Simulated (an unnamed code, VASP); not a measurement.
# Sc3Si2 in VASP and in the unnamed code

```
CELL_PARAMETERS angstrom
3.04820 1.75988 5.54818
-3.04820 1.75988 5.54818
0.00000 -3.51975 5.54818
ATOMIC_POSITIONS crystal
Sc 0.05625 0.44375 0.75000
Sc 0.75000 0.05625 0.44375
Sc 0.44375 0.75000 0.05625
Sc 0.94375 0.55625 0.25000
Sc 0.25000 0.94375 0.55625
Sc 0.55625 0.25000 0.94375
Si 0.85218 0.85218 0.85218
Si 0.64782 0.64782 0.64782
Si 0.14782 0.14782 0.14782
Si 0.35218 0.35218 0.35218
```

Alike in both runs: task relaxation of cell and atoms; functional PBE; k mesh 3 × 3 × 3; occupations gaussian, width 0.1 eV; no spin polarisation.

```csv
,VASP,unnamed code
version,VASP 6.6.1,unnamed code
potentials or method,"VASP PAW PBE potentials, release 64 (Sc_sv, Si), cutoff 600 eV","scalar-relativistic, plane waves, PAW"
valence electrons in the cell,82,82
```

|  | VASP | unnamed code | unnamed code less VASP |
| --- | --- | --- | --- |
| gap on the k mesh at the Fermi level, each at its own relaxed structure (eV) | none | none | - |
| relaxed volume (Å³/atom) | 23.76 | 23.54 | -0.218 |
| relaxed length of the cell vector where the two differ most in proportion (Å) | 7.167 | 7.140 | -0.0279 |

A gap of «none» marks a metal or a gap that the smearing closes.

The k mesh is coarse, so the values compare programs but aren't converged. Noted on VASP's run: the volume moved by over 15 %.

How long it took:

- unnamed code: 31 s of wall time on 1 thread of an Arm Neoverse V1, started by `dft run input.yaml --threads 1 --pin off --max-ram 2560MiB --backend cpu --events-out ev --progress --plain --runs-dir out`.

Each run was timed once on a host shared with other jobs, which can slow it. The unnamed code's time covers its whole relaxation, of 6 steps. The unnamed code was a development build. These times show the scale of the cost.
